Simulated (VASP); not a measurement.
# MgO (Fm-3m) in VASP: single point with LDA

Aim: the single point of MgO with LDA.

All numbers are computed with VASP 6.6.1; they aren't measurements. Logs are shortened: lines on timing, memory, paths and dates and some standing lists are left out, and cuts for length are marked.

### Step 1. The cell of the first run

Symmetry: Fm-3m, No. 225, cubic system. The conventional cell has a = 4.067 Å, b = 4.067 Å, c = 4.067 Å, α = 90.00°, β = 90.00°, γ = 90.00°. Mg (site symmetry m-3m) has 6 O at 2.03 Å within 2.7 Å. Within 2.7 Å of O (site symmetry m-3m) lie 6 Mg at 2.03 Å.

### Step 2. Single point, LDA

INCAR

```
SYSTEM = MgO
PREC = Accurate
ENCUT = 840
EDIFF = 1E-6
ISMEAR = 0
SIGMA = 0.02
LREAL = .False.
LASPH = .True.
NELM = 120
ALGO = Normal
ISIF = 2
LWAVE = .False.
LCHARG = .True.
LELF = .True.
LVHAR = .True.
NBANDS = 15
GGA_COMPAT = .False.
```

KPOINTS

```
Automatic mesh
0
Gamma
  10 10 10
  0 0 0
```

POSCAR

```
MgO
1.0
    0.0000000000      2.0335832187      2.0335832187
    2.0335832187      0.0000000000      2.0335832187
    2.0335832187      2.0335832187      0.0000000000
Mg O
1 1
Direct
    0.0000000000      0.0000000000      0.0000000000
    0.5000000000      0.5000000000      0.5000000000
```

Potentials or basis: VASP PAW LDA potentials, release 64 (Mg_sv, O).

On the command line:

```
$ cat potpaw_LDA.64/Mg_sv/POTCAR potpaw_LDA.64/O/POTCAR > POTCAR
$ mpirun -np 1 vasp_std > vasp.out
```

OUTCAR:

```text
SYSTEM = MgO
   PREC = Accurate
   ENCUT = 840
   EDIFF = 1E-6
   ISMEAR = 0
   LREAL = .False.
   LASPH = .True.
   NELM = 120
   ISIF = 2

 ion  position               nearest neighbor table
   1  0.000  0.000  0.000-   2 2.03   2 2.03   2 2.03   2 2.03   2 2.03   2 2.03
   2  0.500  0.500  0.500-   1 2.03   1 2.03   1 2.03   1 2.03   1 2.03   1 2.03

  LATTYP: Found a face centered cubic cell.
 ALAT       =     4.0671664374

  Lattice vectors:

 A1 = (   0.0000000000,   2.0335832187,   2.0335832187)
 A2 = (   2.0335832187,   0.0000000000,   2.0335832187)
 A3 = (   2.0335832187,   2.0335832187,   0.0000000000)

Analysis of symmetry for initial positions (statically):
=====================================================================
 Subroutine PRICEL returns:
 Original cell was already a primitive cell.

 Routine SETGRP: Setting up the symmetry group for a
 face centered cubic supercell.

 Subroutine GETGRP returns: Found 48 space group operations
 (whereof 48 operations were pure point group operations)
 out of a pool of 48 trial point group operations.

The static configuration has the point symmetry O_h .

Analysis of symmetry for dynamics (positions and initial velocities):
=====================================================================
 Subroutine PRICEL returns:
 Original cell was already a primitive cell.

 Routine SETGRP: Setting up the symmetry group for a
 face centered cubic supercell.

 Subroutine GETGRP returns: Found 48 space group operations
 (whereof 48 operations were pure point group operations)
 out of a pool of 48 trial point group operations.

The dynamic configuration has the point symmetry O_h .

 Subroutine INISYM returns: Found 48 space group operations
 (whereof 48 operations are pure point group operations),
 and found     1 'primitive' translations

----------------------------------------------------------------------------------------

                                     Primitive cell

  volume of cell :      16.8196

  direct lattice vectors                    reciprocal lattice vectors
     0.000000000  2.033583219  2.033583219    -0.245871423  0.245871423  0.245871423
     2.033583219  0.000000000  2.033583219     0.245871423 -0.245871423  0.245871423
     2.033583219  2.033583219  0.000000000     0.245871423  0.245871423 -0.245871423

  length of vectors
     2.875920968  2.875920968  2.875920968     0.425861797  0.425861797  0.425861797

  position of ions in fractional coordinates (direct lattice)
     0.000000000  0.000000000  0.000000000
     0.500000000  0.500000000  0.500000000

  ion indices of the primitive-cell ions
   primitive index   ion index
                 1           1
                 2           2

----------------------------------------------------------------------------------------

 KPOINTS: Automatic mesh

Automatic generation of k-mesh.
 Grid dimensions read from file:
 generate k-points for:   10   10   10

 Generating k-lattice:

  Cartesian coordinates                     Fractional coordinates (reciprocal lattice)
    -0.024587142  0.024587142  0.024587142     0.100000000  0.000000000  0.000000000
     0.024587142 -0.024587142  0.024587142     0.000000000  0.100000000  0.000000000
     0.024587142  0.024587142 -0.024587142     0.000000000  0.000000000  0.100000000

  Length of vectors
     0.042586180  0.042586180  0.042586180

  Shift w.r.t. Gamma in fractional coordinates (k-lattice)
     0.000000000  0.000000000  0.000000000

 Subroutine IBZKPT returns following result:
 ===========================================

 Found     47 irreducible k-points:

 Following reciprocal coordinates:
            Coordinates               Weight
  0.000000  0.000000  0.000000      1.000000
  0.100000  0.000000  0.000000      8.000000
  0.200000  0.000000  0.000000      8.000000
  0.300000  0.000000  0.000000      8.000000
  0.400000  0.000000  0.000000      8.000000
  0.500000  0.000000  0.000000      4.000000
[... 16 lines left out ...]
  0.300000  0.300000  0.000000      6.000000
  0.400000  0.300000  0.000000     24.000000
 [... further k-points ...]
   k-points           NKPTS =     47   k-points in BZ     NKDIM =     47   number of bands    NBANDS=     15
   number of dos      NEDOS =    301   number of ions     NIONS =      2
   total plane-waves  NPLWV =  21952
   dimension x,y,z NGX =    28 NGY =   28 NGZ =   28
   dimension x,y,z NGXF=    56 NGYF=   56 NGZF=   56
   ions per type =               1   1
   NGX,Y,Z   is equivalent  to a cutoff of  16.19, 16.19, 16.19 a.u.
   NGXF,Y,Z  is equivalent  to a cutoff of  32.37, 32.37, 32.37 a.u.
 SYSTEM =  MgO
   PREC   = accura    normal or accurate (medium, high low for compatibility)
   ISTART =      0    job   : 0-new  1-cont  2-samecut
   ICHARG =      2    charge: 1-file 2-atom 10-const
   ISPIN  =      1    spin polarized calculation?
   LNONCOLLINEAR =      F non collinear calculations
   LSORBIT =      F    spin-orbit coupling
   LASPH  =      T    aspherical Exc in radial PAW
   ENCUT  =  840.0 eV  61.74 Ry    7.86 a.u.   6.80  6.80  6.80*2*pi/ulx,y,z
   NELM   =    120;   NELMIN=  2; NELMDL= -5     # of ELM steps
   EDIFF  = 0.1E-05   stopping-criterion for ELM
   LREAL  =      F    real-space projection
   EDIFFG = 0.1E-04   stopping-criterion for IOM
   NSW    =      0    number of steps for IOM
   IBRION =     -1    ionic relax: 0-MD 1-quasi-New 2-CG
   NFREE  =      0    steps in history (QN), initial steepest desc. (CG)
   ISIF   =      2    stress and relaxation
   ISYM   =      2    0-nonsym 1-usesym 2-fastsym
   POTIM  = 0.5000    time-step for ionic-motion
   TEBEG  =    0.0;   TEEND  =   0.0 temperature during run
   PSTRESS=    0.0 pullay stress
   NELECT =      16.0000    total number of electrons
   NUPDOWN=      -1.0000    fix difference up-down
   EMIN   =  10.00;   EMAX   =-10.00  energy-range for DOS
   EFERMI =   0.00;   METHOD = LEGACY
   ISMEAR =     0;   SIGMA  =   0.02  broadening in eV -4-tet -1-fermi 0-gaus
   EFERMI_NEDOS =   21; number of points for ismear=-14 and -15
   IALGO  =     38    algorithm
   IMIX   =      4    mixing-type and parameters
     AMIX     =   0.40;   BMIX     =  1.00
     AMIX_MAG =   1.60;   BMIX_MAG =  1.00
  volume/ion in A,a.u.               =       8.41        56.75
  Fermi-wavevector in a.u.,A,eV,Ry     =   1.610063  3.042578 35.270423  2.592303
  Thomas-Fermi vector in A             =   2.705673
   LORBIT       =      0    0 simple, 1 ext, 2 COOP (PROOUT), +10 PAW based schemes
   GGA     = CA    functional components
   LHFCALC =     F    Hartree Fock is set to
   AEXX    =    0.0000 exact exchange contribution
   IVDW    =     0    specifies the selected vdW correction
   LEPSILON=     F    determine dielectric tensor
   LRPA    =     F    only Hartree local field effects (RPA)
 non-spin polarized calculation
 Gauss-broadening in eV      SIGMA  =   0.02
  energy-cutoff  :      840.00
  volume of cell :       16.82
 maximum number of plane-waves:       944
   NGX = 13   NGY = 13   NGZ = 13

 number of electron      16.0000008 magnetization

 Free energy of the ion-electron system (eV)
  ---------------------------------------------------
  ext. energy  EPLUGINS =         0.00000000
  ---------------------------------------------------
  free energy    TOTEN  =       -13.17786254 eV

  energy without entropy =      -13.17786254  energy(sigma->0) =      -13.17786254

 E-fermi :   3.5758     XC(G=0): -12.4875

 val. band max:        3.3855322283   @ k =   0.0000   0.0000   0.0000
 cond. band min:       9.1439334236   @ k =   0.0000   0.0000   0.0000
 fundamental gap:      5.7584011953
 Fermi energy:         3.5757910825

 k-point     1 :       0.0000    0.0000    0.0000
  band No.  band energies     occupation
      1     -67.6289      2.00000
      2     -35.0738      2.00000
      3     -35.0738      2.00000
      4     -35.0738      2.00000
      5     -14.1790      2.00000
      6       3.3855      2.00000
      7       3.3855      2.00000
      8       3.3855      2.00000
      9       9.1439      0.00000
     10      19.4823      0.00000
     11      19.4823      0.00000
     12      19.4823      0.00000
     13      23.7986      0.00000
     14      25.5597      0.00000
     15      25.5597      0.00000

 k-point     2 :       0.1000    0.0000    0.0000
  band No.  band energies     occupation
      1     -67.6271      2.00000
      2     -35.0873      2.00000
      3     -35.0750      2.00000
      4     -35.0750      2.00000
      5     -14.0435      2.00000
      6       2.7060      2.00000
      7       3.3022      2.00000
      8       3.3022      2.00000
      9       9.7522      0.00000
     10      18.2281      0.00000
     11      19.7626      0.00000
     12      19.7626      0.00000
     13      24.9587      0.00000
     14      24.9587      0.00000
     15      25.6162      0.00000

 k-point     3 :       0.2000    0.0000    0.0000
  band No.  band energies     occupation
      1     -67.6230      2.00000
      2     -35.1225      2.00000
      3     -35.0783      2.00000
      4     -35.0783      2.00000
      5     -13.6687      2.00000
      6       1.2624      2.00000
      7       3.0918      2.00000
      8       3.0918      2.00000
      9      10.9004      0.00000
     10      16.7746      0.00000
     11      20.3775      0.00000
     12      20.3775      0.00000
     13      24.3114      0.00000
     14      24.3114      0.00000
     15      27.0629      0.00000

 k-point     4 :       0.3000    0.0000    0.0000
  band No.  band energies     occupation
      1     -67.6181      2.00000
      2     -35.1657      2.00000
      3     -35.0824      2.00000
      4     -35.0824      2.00000
      5     -13.1553      2.00000
      6      -0.2389      2.00000
      7       2.8456      2.00000
      8       2.8456      2.00000
      9      11.6676      0.00000
     10      16.3349      0.00000
     11      20.6834      0.00000
     12      20.6834      0.00000
     13      24.7400      0.00000
     14      24.7400      0.00000
     15      26.5023      0.00000
[... 307 lines left out ...]
 k-point    22 :      -0.2000    0.2000    0.0000
  band No.  band energies     occupation
      1     -67.6163      2.00000
      2     -35.1578      2.00000
      3     -35.1079      2.00000
      4     -35.0810      2.00000
      5     -13.0124      2.00000
      6      -0.0145      2.00000
      7       1.8485      2.00000
      8       2.8317      2.00000
      9      12.7733      0.00000
     10      15.6390      0.00000
     11      19.4234      0.00000
     12      22.1435      0.00000
     13      22.3537      0.00000
     14      25.6780      0.00000
     15      29.7501      0.00000

 k-point    23 :       0.3000    0.3000    0.0000
  band No.  band energies     occupation
      1     -67.6147      2.00000
      2     -35.1541      2.00000
      3     -35.1033      2.00000
      4     -35.1033      2.00000
      5     -12.9267      2.00000
      6      -0.0857      2.00000
      7       2.3224      2.00000
      8       2.3224      2.00000
      9      13.2617      0.00000
     10      13.7697      0.00000
     11      18.7109      0.00000
     12      22.3079      0.00000
     13      22.3079      0.00000
     14      28.4010      0.00000
     15      32.6712      0.00000

 k-point    24 :       0.4000    0.3000    0.0000
  band No.  band energies     occupation
      1     -67.6115      2.00000
      2     -35.1709      2.00000
      3     -35.1120      2.00000
      4     -35.1081      2.00000
      5     -12.6134      2.00000
      6      -0.5817      2.00000
      7       1.9028      2.00000
      8       2.1549      2.00000
      9      13.3902      0.00000
     10      14.1307      0.00000
     11      17.8643      0.00000
     12      22.6522      0.00000
     13      22.8839      0.00000
     14      29.2453      0.00000
     15      32.2521      0.00000

 [... further k-points ...]
[... 5 lines left out ...]
  --------------------------------------------------------------------------------------
  -------------------------------------------------------------------------------------
  Total        1.4924641      1.4924641      1.4924641      0.0000000      0.0000000      0.0000000
  in kB      142.1669437    142.1669437    142.1669437      0.0000000      0.0000000      0.0000000
  external PRESSURE =     142.1669437 kB  Pullay stress =       0.0000000 kB

 VOLUME and BASIS-vectors are now :
 -----------------------------------------------------------------------------
  energy-cutoff  :      840.00
  volume of cell :       16.82
      direct lattice vectors                 reciprocal lattice vectors
     0.000000000  2.033583219  2.033583219    -0.245871423  0.245871423  0.245871423
     2.033583219  0.000000000  2.033583219     0.245871423 -0.245871423  0.245871423
     2.033583219  2.033583219  0.000000000     0.245871423  0.245871423 -0.245871423

 POSITION                                       TOTAL-FORCE (eV/Angst)
 -----------------------------------------------------------------------------------
      0.00000      0.00000      0.00000         0.000000      0.000000      0.000000
      2.03358      2.03358      2.03358        -0.000000     -0.000000     -0.000000
 -----------------------------------------------------------------------------------
    total drift:                                0.000000      0.000000      0.000000

  FREE ENERGIE OF THE ION-ELECTRON SYSTEM (eV)
  ---------------------------------------------------
  free  energy   TOTEN  =       -13.1778625393 eV

  energy  without entropy=      -13.1778625393  energy(sigma->0) =      -13.17786254
```

It took 30 s on 1 thread of Intel Xeon Platinum 8259CL at 2.50GHz (Skylake/Cascade Lake), shared host; peak memory 0.15 GiB.

Results:

- Free energy: -13.1779 eV
- Pressure: 14.2 GPa
- Band gap on the k mesh: 5.76 eV

Levels at points of the mesh, in eV from the valence-band top:
```
           k point  band 5  band 6  band 7  band 8  band 9  band 10  band 11  band 12
(0.00, 0.00, 0.00)  -17.56    0.00    0.00    0.00    5.76    16.10    16.10    16.10
(0.50, 0.00, 0.00)  -15.87   -5.18   -0.80   -0.80    8.42    13.61    17.10    17.10
(0.50, 0.50, 0.00)  -15.63   -4.56   -1.52   -1.52    8.98    10.91    14.03    20.28
```

Caveat: the cell stands under pressure. As with any semilocal functional, this LDA gap is likely too small.
